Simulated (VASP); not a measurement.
# Ag (Immm) in VASP: electric field gradients with PBE

Aim: the electric field gradients of Ag with PBE.

Program: VASP 6.6.1. These are calculated values, not measurements. Logs are shortened: lines on timing, memory, paths and dates and some standing lists are left out, and cuts for length are marked.

**1. The cell of the first run**

Symmetry: Immm, No. 71, orthorhombic system. Conventional cell: a = 2.912 Å, b = 2.956 Å, c = 4.149 Å, α = 90.00°, β = 90.00°, γ = 90.00°. Within 3.8 Å of Ag (site symmetry mmm) lie 12 Ag at 2.91 to 2.96 Å.

**2. Electric field gradients, PBE (xy shear strain of +1.5 %)**

INCAR

```
SYSTEM = Ag
PREC = Accurate ; ENCUT = 400
EDIFF = 1E-8 ; ISMEAR = -1
SIGMA = 0.08 ; LREAL = .FALSE.
LASPH = .TRUE. ; NELM = 120
ALGO = Normal ; ISIF = 2
LWAVE = .FALSE. ; LCHARG = .FALSE.
GGA = PE ; LEFG = .TRUE.
NBANDS = 12 ; GGA_COMPAT = .FALSE.
```

KPOINTS

```
regular mesh
0
G
  16 16 16
  0 0 0
```

POSCAR

```
Ag
1.0
    0.0155578941      2.0743858838      2.0743858838
    2.0743858838      0.0155578941      2.0743858838
    2.0899437779      2.0899437779      0.0000000000
Ag
1
Direct
    0.0000000000      0.0000000000      0.0000000000
```

Potentials or basis: VASP PAW PBE potentials, release 64 (Ag).

Launch:

```console
cat potpaw_PBE.64/Ag/POTCAR > POTCAR
mpirun -np 1 vasp_std > vasp.out
```

OUTCAR:

```text
SYSTEM = Ag
   PREC = Accurate
   ENCUT = 400
   EDIFF = 1E-8
   ISMEAR = -1
   LREAL = .FALSE.
   LASPH = .TRUE.
   NELM = 120
   ISIF = 2
   GGA = PE

 ion  position               nearest neighbor table
   1  0.000  0.000  0.000-

  LATTYP: Found a body centered orthorhombic cell.
 ALAT       =     2.9116224656
 B/A-ratio  =     1.0151133501
 C/A-ratio  =     1.4249003147

  Lattice vectors:

 A1 = (   2.0743858838,   0.0155578941,  -2.0743858838)
 A2 = (  -2.0743858838,  -0.0155578941,  -2.0743858838)
 A3 = (   0.0155578941,   2.0743858838,   2.0743858838)

Analysis of symmetry for initial positions (statically):
=====================================================================
 Subroutine PRICEL returns:
 Original cell was already a primitive cell.

 Routine SETGRP: Setting up the symmetry group for a
 body centered orthorhombic supercell.

 Subroutine GETGRP returns: Found  8 space group operations
 (whereof  8 operations were pure point group operations)
 out of a pool of  8 trial point group operations.

The static configuration has the point symmetry D_2h.

Analysis of symmetry for dynamics (positions and initial velocities):
=====================================================================
 Subroutine PRICEL returns:
 Original cell was already a primitive cell.

 Routine SETGRP: Setting up the symmetry group for a
 body centered orthorhombic supercell.

 Subroutine GETGRP returns: Found  8 space group operations
 (whereof  8 operations were pure point group operations)
 out of a pool of  8 trial point group operations.

The dynamic configuration has the point symmetry D_2h.

 Subroutine INISYM returns: Found  8 space group operations
 (whereof  8 operations are pure point group operations),
 and found     1 'primitive' translations

----------------------------------------------------------------------------------------

                                     Primitive cell

  volume of cell :      17.8515

  direct lattice vectors                    reciprocal lattice vectors
     0.015557894  2.074385884  2.074385884    -0.242856617  0.242856617  0.241035192
     2.074385884  0.015557894  2.074385884     0.242856617 -0.242856617  0.241035192
     2.089943778  2.089943778  0.000000000     0.239240885  0.239240885 -0.241035192

  length of vectors
     2.933665904  2.933665904  2.955626835     0.419591035  0.419591035  0.415415896

  position of ions in fractional coordinates (direct lattice)
     0.000000000  0.000000000  0.000000000

  ion indices of the primitive-cell ions
   primitive index   ion index
                 1           1

----------------------------------------------------------------------------------------

 KPOINTS: regular mesh

Automatic generation of k-mesh.
 Grid dimensions read from file:
 generate k-points for:   16   16   16

 Generating k-lattice:

  Cartesian coordinates                     Fractional coordinates (reciprocal lattice)
    -0.015178539  0.015178539  0.015064700     0.062500000  0.000000000  0.000000000
     0.015178539 -0.015178539  0.015064700     0.000000000  0.062500000  0.000000000
     0.014952555  0.014952555 -0.015064700     0.000000000  0.000000000  0.062500000

  Length of vectors
     0.026224440  0.026224440  0.025963493

  Shift w.r.t. Gamma in fractional coordinates (k-lattice)
     0.000000000  0.000000000  0.000000000

 Subroutine IBZKPT returns following result:
 ===========================================

 Found    621 irreducible k-points:

 Following reciprocal coordinates:
            Coordinates               Weight
  0.000000  0.000000  0.000000      1.000000
  0.062500  0.000000  0.000000      4.000000
  0.125000  0.000000  0.000000      4.000000
  0.187500  0.000000  0.000000      4.000000
  0.250000  0.000000  0.000000      4.000000
  0.312500  0.000000  0.000000      4.000000
[... 16 lines left out ...]
 -0.125000  0.062500  0.000000      4.000000
 -0.062500  0.062500  0.000000      2.000000
 [... further k-points ...]
   k-points           NKPTS =    621   k-points in BZ     NKDIM =    621   number of bands    NBANDS=     12
   number of dos      NEDOS =    301   number of ions     NIONS =      1
   total plane-waves  NPLWV =   8000
   dimension x,y,z NGX =    20 NGY =   20 NGZ =   20
   dimension x,y,z NGXF=    40 NGYF=   40 NGZF=   40
   ions per type =               1
   NGX,Y,Z   is equivalent  to a cutoff of  11.33, 11.33, 11.25 a.u.
   NGXF,Y,Z  is equivalent  to a cutoff of  22.67, 22.67, 22.50 a.u.
 SYSTEM =  Ag
   PREC   = accura    normal or accurate (medium, high low for compatibility)
   ISTART =      0    job   : 0-new  1-cont  2-samecut
   ICHARG =      2    charge: 1-file 2-atom 10-const
   ISPIN  =      1    spin polarized calculation?
   LNONCOLLINEAR =      F non collinear calculations
   LSORBIT =      F    spin-orbit coupling
   LASPH  =      T    aspherical Exc in radial PAW
   ENCUT  =  400.0 eV  29.40 Ry    5.42 a.u.   4.78  4.78  4.82*2*pi/ulx,y,z
   NELM   =    120;   NELMIN=  2; NELMDL= -5     # of ELM steps
   EDIFF  = 0.1E-07   stopping-criterion for ELM
   LREAL  =      F    real-space projection
   EDIFFG = 0.1E-06   stopping-criterion for IOM
   NSW    =      0    number of steps for IOM
   IBRION =     -1    ionic relax: 0-MD 1-quasi-New 2-CG
   NFREE  =      0    steps in history (QN), initial steepest desc. (CG)
   ISIF   =      2    stress and relaxation
   ISYM   =      2    0-nonsym 1-usesym 2-fastsym
   POTIM  = 0.5000    time-step for ionic-motion
   TEBEG  =    0.0;   TEEND  =   0.0 temperature during run
   PSTRESS=    0.0 pullay stress
   NELECT =      11.0000    total number of electrons
   NUPDOWN=      -1.0000    fix difference up-down
   EMIN   =  10.00;   EMAX   =-10.00  energy-range for DOS
   EFERMI =   0.00;   METHOD = LEGACY
   ISMEAR =    -1;   SIGMA  =   0.08  broadening in eV -4-tet -1-fermi 0-gaus
   EFERMI_NEDOS =   21; number of points for ismear=-14 and -15
   IALGO  =     38    algorithm
   IMIX   =      4    mixing-type and parameters
     AMIX     =   0.40;   BMIX     =  1.00
     AMIX_MAG =   1.60;   BMIX_MAG =  1.00
  volume/ion in A,a.u.               =      17.85       120.47
  Fermi-wavevector in a.u.,A,eV,Ry     =   1.393096  2.632569 26.405044  1.940716
  Thomas-Fermi vector in A             =   2.516775
   LORBIT       =      0    0 simple, 1 ext, 2 COOP (PROOUT), +10 PAW based schemes
   GGA     = PE    functional components
   LHFCALC =     F    Hartree Fock is set to
   AEXX    =    0.0000 exact exchange contribution
   IVDW    =     0    specifies the selected vdW correction
   LEPSILON=     F    determine dielectric tensor
   LRPA    =     F    only Hartree local field effects (RPA)
 non-spin polarized calculation
  energy-cutoff  :      400.00
  volume of cell :       17.85
 maximum number of plane-waves:       333
   NGX =  9   NGY =  9   NGZ =  9

 number of electron      10.9999991 magnetization

 Free energy of the ion-electron system (eV)
  ---------------------------------------------------
  ext. energy  EPLUGINS =         0.00000000
  ---------------------------------------------------
  free energy    TOTEN  =        -2.72139849 eV

  energy without entropy =       -2.71593352  energy(sigma->0) =       -2.71866601

 E-fermi :   7.7794     XC(G=0): -11.9373

 val. band max:        7.7420624276   @ k =   0.5000   0.4375   0.3125
 cond. band min:       7.7833409128   @ k =  -0.1875   0.3125   0.1875
 fundamental gap:      0.0412784852
 Fermi energy:         7.7793965149

 k-point     1 :       0.0000    0.0000    0.0000
  band No.  band energies     occupation
      1       0.3717      2.00000
      2       3.1193      2.00000
      3       3.1598      2.00000
      4       3.2089      2.00000
      5       4.1173      2.00000
      6       4.1181      2.00000
      7      23.7178      0.00000
      8      26.7800      0.00000
      9      27.0429      0.00000
     10      27.2887      0.00000
     11      31.6989      0.00000
     12      32.3656      0.00000

 k-point     2 :       0.0625    0.0000    0.0000
  band No.  band energies     occupation
      1       0.4910      2.00000
      2       3.1516      2.00000
      3       3.1573      2.00000
      4       3.2191      2.00000
      5       4.1038      2.00000
      6       4.1046      2.00000
      7      23.7405      0.00000
      8      26.1359      0.00000
      9      26.8124      0.00000
     10      27.1624      0.00000
     11      31.6144      0.00000
     12      32.2673      0.00000
[... 316 lines left out ...]
 k-point    24 :      -0.0625    0.0625    0.0000
  band No.  band energies     occupation
      1       0.6872      2.00000
      2       3.1231      2.00000
      3       3.1960      2.00000
      4       3.2767      2.00000
      5       4.0383      2.00000
      6       4.1302      2.00000
      7      23.7274      0.00000
      8      25.2417      0.00000
      9      26.3278      0.00000
     10      27.3623      0.00000
     11      30.7425      0.00000
     12      32.3170      0.00000

 [... further k-points ...]
[... 5 lines left out ...]
  --------------------------------------------------------------------------------------
  -------------------------------------------------------------------------------------
  Total       -0.0501108     -0.0501108     -0.0517678     -0.0748126     -0.0000000      0.0000000
  in kB       -4.4974644     -4.4974644     -4.6461813     -6.7144585     -0.0000000      0.0000000
  external PRESSURE =      -4.5470367 kB  Pullay stress =       0.0000000 kB

 VOLUME and BASIS-vectors are now :
 -----------------------------------------------------------------------------
  energy-cutoff  :      400.00
  volume of cell :       17.85
      direct lattice vectors                 reciprocal lattice vectors
     0.015557894  2.074385884  2.074385884    -0.242856617  0.242856617  0.241035192
     2.074385884  0.015557894  2.074385884     0.242856617 -0.242856617  0.241035192
     2.089943778  2.089943778  0.000000000     0.239240885  0.239240885 -0.241035192

 POSITION                                       TOTAL-FORCE (eV/Angst)
 -----------------------------------------------------------------------------------
      0.00000      0.00000      0.00000         0.000000     -0.000000     -0.000000
 -----------------------------------------------------------------------------------
    total drift:                                0.000000      0.000000      0.000000

  FREE ENERGIE OF THE ION-ELECTRON SYSTEM (eV)
  ---------------------------------------------------
  free  energy   TOTEN  =        -2.7213984923 eV

  energy  without entropy=       -2.7159335205  energy(sigma->0) =       -2.71866601

 Electric field gradients (V/A^2)
---------------------------------------------------------------------
 ion       V_xx      V_yy      V_zz      V_xy      V_xz      V_yz
---------------------------------------------------------------------
   1       0.018     0.018    -0.035     2.148    -0.000    -0.000
---------------------------------------------------------------------

 Electric field gradients after diagonalization (V/A^2)
 (convention: |V_zz| > |V_xx| > |V_yy|)
----------------------------------------------------------------------
 ion       V_xx      V_yy      V_zz     asymmetry (V_yy - V_xx)/ V_zz
----------------------------------------------------------------------
   1      -2.130    -0.035     2.165       0.967
----------------------------------------------------------------------

           NMR quadrupolar parameters

 Cq : quadrupolar parameter    Cq=e*Q*V_zz/h
 eta: asymmetry parameters     (V_yy - V_xx)/ V_zz
 Q  : nuclear electric quadrupole moment in mb (millibarn)
----------------------------------------------------------------------
 ion       Cq(MHz)       eta       Q (mb)
----------------------------------------------------------------------
   1       0.005       0.967       1.000
----------------------------------------------------------------------
```

Wall time 1.7 min (1 thread of Intel Xeon 8481C, shared host); peak memory 0.2 GiB.

What came out:

- Free energy: -2.7214 eV
- Pressure: -0.5 GPa
- Band gap on the k mesh: zero (an odd number of electrons rules out a gap without spin polarisation)
- Largest electric field gradient by atom: Ag +2.2 V/Å²

Stress tensor (GPa, compression positive):
```
-0.45 -0.67  0.00
-0.67 -0.45  0.00
 0.00  0.00 -0.46
```

Electric field gradients, principal values (V/Å²):
```tsv
atom	least	middle	greatest (by size)
1 Ag	-0.035	-2.130	2.165
```

Caveat: the cell differs from its parent crystal (xy shear strain of +1.5 %); without QUAD_EFG the Cq values of the log hold for a quadrupole moment of 1 mb, not for the nuclei.

The gap in the log of VASP goes by the Fermi energy; the results here count the filled bands.